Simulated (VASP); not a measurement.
# NaI (Fm-3m) in VASP: single point with r2SCAN

Aim: the single point of NaI with r2SCAN.

Everything below comes from runs of VASP 6.6.1. Logs are shortened: lines on timing, memory, paths and dates and some standing lists are left out, and cuts for length are marked.

### Step 1. The cell of the first run

It takes space group Fm-3m (No. 225, cubic). The conventional cell has a = 6.550 Å, b = 6.550 Å, c = 6.550 Å, α = 90.00°, β = 90.00°, γ = 90.00°. Na (site symmetry m-3m) has 6 I at 3.27 Å within 4.3 Å. Within 4.3 Å of I (site symmetry m-3m) lie 6 Na at 3.27 Å.

### Step 2. Single point, r2SCAN

The input, POSCAR:

```
NaI
1.0
    0.0000000000      3.2747990000      3.2747990000
    3.2747990000      0.0000000000      3.2747990000
    3.2747990000      3.2747990000      0.0000000000
Na I
1 1
Direct
    0.0000000000      0.0000000000      0.0000000000
    0.5000000000      0.5000000000      0.5000000000
```

The input, INCAR.step1:

```
SYSTEM = NaI
  PREC = Accurate
  ENCUT = 550
  ISMEAR = -1
  SIGMA = 0.014
  LREAL = .False.
  LASPH = .True.
  NELM = 120
  NBANDS = 14
  GGA = PE
  ALGO = Normal
  EDIFF = 1E-5
  LWAVE = .True.
  LCHARG = .False.
  GGA_COMPAT = .False.
```

The input, INCAR.step2:

```
SYSTEM = NaI
  PREC = Accurate
  ENCUT = 550
  EDIFF = 1E-6
  ISMEAR = -1
  SIGMA = 0.014
  LREAL = .False.
  LASPH = .True.
  NELM = 120
  ALGO = Normal
  ISIF = 2
  LWAVE = .False.
  LCHARG = .False.
  METAGGA = R2SCAN
  LMIXTAU = .True.
  NBANDS = 14
  ISTART = 1
  GGA_COMPAT = .False.
```

The input, KPOINTS:

```
Automatic mesh
0
Gamma
  7 7 7
  0 0 0
```

Potentials or basis: VASP PAW PBE potentials, release 64 (Na_pv, I).

Launch:

```
> cat potpaw_PBE.64/Na_pv/POTCAR potpaw_PBE.64/I/POTCAR > POTCAR
> cp INCAR.step1 INCAR
> mpirun -np 1 vasp_std > vasp.out
> cp INCAR.step2 INCAR
> mpirun -np 1 vasp_std > vasp.out
```

OUTCAR:

```text
SYSTEM = NaI
   PREC = Accurate
   ENCUT = 550
   EDIFF = 1E-6
   ISMEAR = -1
   LREAL = .False.
   LASPH = .True.
   NELM = 120
   ISIF = 2
   METAGGA = R2SCAN
   ISTART = 1

 ion  position               nearest neighbor table
   1  0.000  0.000  0.000-
   2  0.500  0.500  0.500-

  LATTYP: Found a face centered cubic cell.
 ALAT       =     6.5495980000

  Lattice vectors:

 A1 = (   0.0000000000,   3.2747990000,   3.2747990000)
 A2 = (   3.2747990000,   0.0000000000,   3.2747990000)
 A3 = (   3.2747990000,   3.2747990000,   0.0000000000)

Analysis of symmetry for initial positions (statically):
=====================================================================
 Subroutine PRICEL returns:
 Original cell was already a primitive cell.

 Routine SETGRP: Setting up the symmetry group for a
 face centered cubic supercell.

 Subroutine GETGRP returns: Found 48 space group operations
 (whereof 48 operations were pure point group operations)
 out of a pool of 48 trial point group operations.

The static configuration has the point symmetry O_h .

Analysis of symmetry for dynamics (positions and initial velocities):
=====================================================================
 Subroutine PRICEL returns:
 Original cell was already a primitive cell.

 Routine SETGRP: Setting up the symmetry group for a
 face centered cubic supercell.

 Subroutine GETGRP returns: Found 48 space group operations
 (whereof 48 operations were pure point group operations)
 out of a pool of 48 trial point group operations.

The dynamic configuration has the point symmetry O_h .

 Subroutine INISYM returns: Found 48 space group operations
 (whereof 48 operations are pure point group operations),
 and found     1 'primitive' translations

----------------------------------------------------------------------------------------

                                     Primitive cell

  volume of cell :      70.2399

  direct lattice vectors                    reciprocal lattice vectors
     0.000000000  3.274799000  3.274799000    -0.152681126  0.152681126  0.152681126
     3.274799000  0.000000000  3.274799000     0.152681126 -0.152681126  0.152681126
     3.274799000  3.274799000  0.000000000     0.152681126  0.152681126 -0.152681126

  length of vectors
     4.631265160  4.631265160  4.631265160     0.264451468  0.264451468  0.264451468

  position of ions in fractional coordinates (direct lattice)
     0.000000000  0.000000000  0.000000000
     0.500000000  0.500000000  0.500000000

  ion indices of the primitive-cell ions
   primitive index   ion index
                 1           1
                 2           2

----------------------------------------------------------------------------------------

 KPOINTS: Automatic mesh

Automatic generation of k-mesh.
 Grid dimensions read from file:
 generate k-points for:    7    7    7

 Generating k-lattice:

  Cartesian coordinates                     Fractional coordinates (reciprocal lattice)
    -0.021811589  0.021811589  0.021811589     0.142857143  0.000000000  0.000000000
     0.021811589 -0.021811589  0.021811589     0.000000000  0.142857143  0.000000000
     0.021811589  0.021811589 -0.021811589     0.000000000  0.000000000  0.142857143

  Length of vectors
     0.037778781  0.037778781  0.037778781

  Shift w.r.t. Gamma in fractional coordinates (k-lattice)
     0.000000000  0.000000000  0.000000000

 Subroutine IBZKPT returns following result:
 ===========================================

 Found     20 irreducible k-points:

 Following reciprocal coordinates:
            Coordinates               Weight
  0.000000  0.000000  0.000000      1.000000
  0.142857  0.000000  0.000000      8.000000
  0.285714  0.000000  0.000000      8.000000
  0.428571  0.000000  0.000000      8.000000
  0.142857  0.142857  0.000000      6.000000
  0.285714  0.142857  0.000000     24.000000
[... 12 lines left out ...]
 -0.428571  0.428571  0.142857     24.000000
 -0.285714  0.428571  0.142857     24.000000
   k-points           NKPTS =     20   k-points in BZ     NKDIM =     20   number of bands    NBANDS=     14
   number of dos      NEDOS =    301   number of ions     NIONS =      2
   total plane-waves  NPLWV =  46656
   dimension x,y,z NGX =    36 NGY =   36 NGZ =   36
   dimension x,y,z NGXF=    72 NGYF=   72 NGZF=   72
   ions per type =               1   1
   NGX,Y,Z   is equivalent  to a cutoff of  12.92, 12.92, 12.92 a.u.
   NGXF,Y,Z  is equivalent  to a cutoff of  25.85, 25.85, 25.85 a.u.
 SYSTEM =  NaI
   PREC   = accura    normal or accurate (medium, high low for compatibility)
   ISTART =      1    job   : 0-new  1-cont  2-samecut
   ICHARG =      0    charge: 1-file 2-atom 10-const
   ISPIN  =      1    spin polarized calculation?
   LNONCOLLINEAR =      F non collinear calculations
   LSORBIT =      F    spin-orbit coupling
   LASPH  =      T    aspherical Exc in radial PAW
   ENCUT  =  550.0 eV  40.42 Ry    6.36 a.u.   8.86  8.86  8.86*2*pi/ulx,y,z
   NELM   =    120;   NELMIN=  2; NELMDL=  0     # of ELM steps
   EDIFF  = 0.1E-05   stopping-criterion for ELM
   LREAL  =      F    real-space projection
   EDIFFG = 0.1E-04   stopping-criterion for IOM
   NSW    =      0    number of steps for IOM
   IBRION =     -1    ionic relax: 0-MD 1-quasi-New 2-CG
   NFREE  =      0    steps in history (QN), initial steepest desc. (CG)
   ISIF   =      2    stress and relaxation
   ISYM   =      2    0-nonsym 1-usesym 2-fastsym
   POTIM  = 0.5000    time-step for ionic-motion
   TEBEG  =    0.0;   TEEND  =   0.0 temperature during run
   PSTRESS=    0.0 pullay stress
   NELECT =      14.0000    total number of electrons
   NUPDOWN=      -1.0000    fix difference up-down
   EMIN   =  10.00;   EMAX   =-10.00  energy-range for DOS
   EFERMI =   0.00;   METHOD = LEGACY
   ISMEAR =    -1;   SIGMA  =   0.01  broadening in eV -4-tet -1-fermi 0-gaus
   EFERMI_NEDOS =   21; number of points for ismear=-14 and -15
   IALGO  =     38    algorithm
   IMIX   =      4    mixing-type and parameters
     AMIX     =   0.40;   BMIX     =  1.00
     AMIX_MAG =   1.60;   BMIX_MAG =  1.00
  volume/ion in A,a.u.               =      35.12       237.00
  Fermi-wavevector in a.u.,A,eV,Ry     =   0.956290  1.807126 12.442395  0.914490
  Thomas-Fermi vector in A             =   2.085205
   LORBIT       =      0    0 simple, 1 ext, 2 COOP (PROOUT), +10 PAW based schemes
   METAGGA = R2SCAN    functional components
   LHFCALC =     F    Hartree Fock is set to
   AEXX    =    0.0000 exact exchange contribution
   IVDW    =     0    specifies the selected vdW correction
   LEPSILON=     F    determine dielectric tensor
   LRPA    =     F    only Hartree local field effects (RPA)
 non-spin polarized calculation
  energy-cutoff  :      550.00
  volume of cell :       70.24
 maximum number of plane-waves:      2085
   NGX = 17   NGY = 17   NGZ = 17

 number of electron      13.9999996 magnetization

 Free energy of the ion-electron system (eV)
  ---------------------------------------------------
  ext. energy  EPLUGINS =         0.00000000
  ---------------------------------------------------
  free energy    TOTEN  =       -31.07958769 eV

  energy without entropy =      -31.07958769  energy(sigma->0) =      -31.07958769

 E-fermi :   0.5422     XC(G=0):  -7.9181

 val. band max:        0.2392467395   @ k =   0.0000   0.0000   0.0000
 cond. band min:       4.5723747742   @ k =   0.0000   0.0000   0.0000
 fundamental gap:      4.3331280347
 Fermi energy:         0.5421957286

 k-point     1 :       0.0000    0.0000    0.0000
  band No.  band energies     occupation
      1     -23.0517      2.00000
      2     -23.0517      2.00000
      3     -23.0517      2.00000
      4     -11.0159      2.00000
      5       0.2392      2.00000
      6       0.2392      2.00000
      7       0.2392      2.00000
      8       4.5724      0.00000
      9       8.7123      0.00000
     10       8.7123      0.00000
     11       8.7123      0.00000
     12      10.5088      0.00000
     13      10.5088      0.00000
     14      11.3115      0.00000

 k-point     2 :       0.1429    0.0000    0.0000
  band No.  band energies     occupation
      1     -23.0525      2.00000
      2     -23.0518      2.00000
      3     -23.0518      2.00000
      4     -10.9628      2.00000
      5      -0.2806      2.00000
      6       0.1839      2.00000
      7       0.1839      2.00000
      8       5.1754      0.00000
      9       8.2952      0.00000
     10       8.8953      0.00000
     11       8.8953      0.00000
     12      10.0842      0.00000
     13      10.0842      0.00000
     14      11.8987      0.00000

 k-point     3 :       0.2857    0.0000    0.0000
  band No.  band energies     occupation
      1     -23.0543      2.00000
      2     -23.0519      2.00000
      3     -23.0519      2.00000
      4     -10.8381      2.00000
      5      -1.1684      2.00000
      6       0.0657      2.00000
      7       0.0657      2.00000
      8       5.8896      0.00000
      9       8.5014      0.00000
     10       8.6720      0.00000
     11       8.6720      0.00000
     12      10.6379      0.00000
     13      10.6379      0.00000
     14      11.2905      0.00000
[... 256 lines left out ...]
 k-point    19 :      -0.4286    0.4286    0.1429
  band No.  band energies     occupation
      1     -23.0545      2.00000
      2     -23.0533      2.00000
      3     -23.0529      2.00000
      4     -10.6505      2.00000
      5      -1.4079      2.00000
      6      -0.6995      2.00000
      7      -0.5001      2.00000
      8       6.1942      0.00000
      9       7.0764      0.00000
     10       8.9984      0.00000
     11      10.2961      0.00000
     12      12.0361      0.00000
     13      12.9601      0.00000
     14      13.9425      0.00000

 k-point    20 :      -0.2857    0.4286    0.1429
  band No.  band energies     occupation
      1     -23.0541      2.00000
      2     -23.0541      2.00000
      3     -23.0528      2.00000
      4     -10.6394      2.00000
      5      -1.1775      2.00000
      6      -1.1079      2.00000
      7      -0.4725      2.00000
      8       6.6170      0.00000
      9       7.8068      0.00000
     10       8.7073      0.00000
     11       9.1691      0.00000
     12      11.8790      0.00000
     13      12.4590      0.00000
     14      14.4775      0.00000

------------------------ aborting loop because EDIFF is reached ----------------------------------------

  FORCE on cell =-STRESS in cart. coord.  units (eV):
  Direction    XX          YY          ZZ          XY          YZ          ZX
  --------------------------------------------------------------------------------------
  -------------------------------------------------------------------------------------
  Total       -0.3005209     -0.3005209     -0.3005209     -0.0000000      0.0000000      0.0000000
  in kB       -6.8549022     -6.8549022     -6.8549022     -0.0000000      0.0000000      0.0000000
  external PRESSURE =      -6.8549022 kB  Pullay stress =       0.0000000 kB

 VOLUME and BASIS-vectors are now :
 -----------------------------------------------------------------------------
  energy-cutoff  :      550.00
  volume of cell :       70.24
      direct lattice vectors                 reciprocal lattice vectors
     0.000000000  3.274799000  3.274799000    -0.152681126  0.152681126  0.152681126
     3.274799000  0.000000000  3.274799000     0.152681126 -0.152681126  0.152681126
     3.274799000  3.274799000  0.000000000     0.152681126  0.152681126 -0.152681126

 POSITION                                       TOTAL-FORCE (eV/Angst)
 -----------------------------------------------------------------------------------
      0.00000      0.00000      0.00000         0.000000      0.000000      0.000000
      3.27480      3.27480      3.27480        -0.000000     -0.000000     -0.000000
 -----------------------------------------------------------------------------------
    total drift:                                0.000000      0.000000      0.000000

  FREE ENERGIE OF THE ION-ELECTRON SYSTEM (eV)
  ---------------------------------------------------
  free  energy   TOTEN  =       -31.0795876947 eV

  energy  without entropy=      -31.0795876947  energy(sigma->0) =      -31.07958769
```

Run time: 72 s. Hardware: 1 thread of Intel Xeon 8481C, shared host; peak memory 0.22 GiB.

What came out:

```yaml
Free_energy: -31.0796 eV
Pressure: -0.7 GPa
Band_gap_on_the_k_mesh: 4.33 eV
```

Levels at points of the mesh, in eV from the valence-band top:
```
           k point  band 3  band 4  band 5  band 6  band 7  band 8  band 9  band 10  band 11  band 12
(0.00, 0.00, 0.00)  -23.29  -11.26    0.00    0.00    0.00    4.33    8.47     8.47     8.47    10.27
```

Caveat: the PAW data sets were made with another functional, which shifts forces and pressure a little; spin-orbit coupling is left out, which moves the levels of the heavy elements. r2SCAN opens gaps a little over a GGA but as a rule still falls short of measured ones.
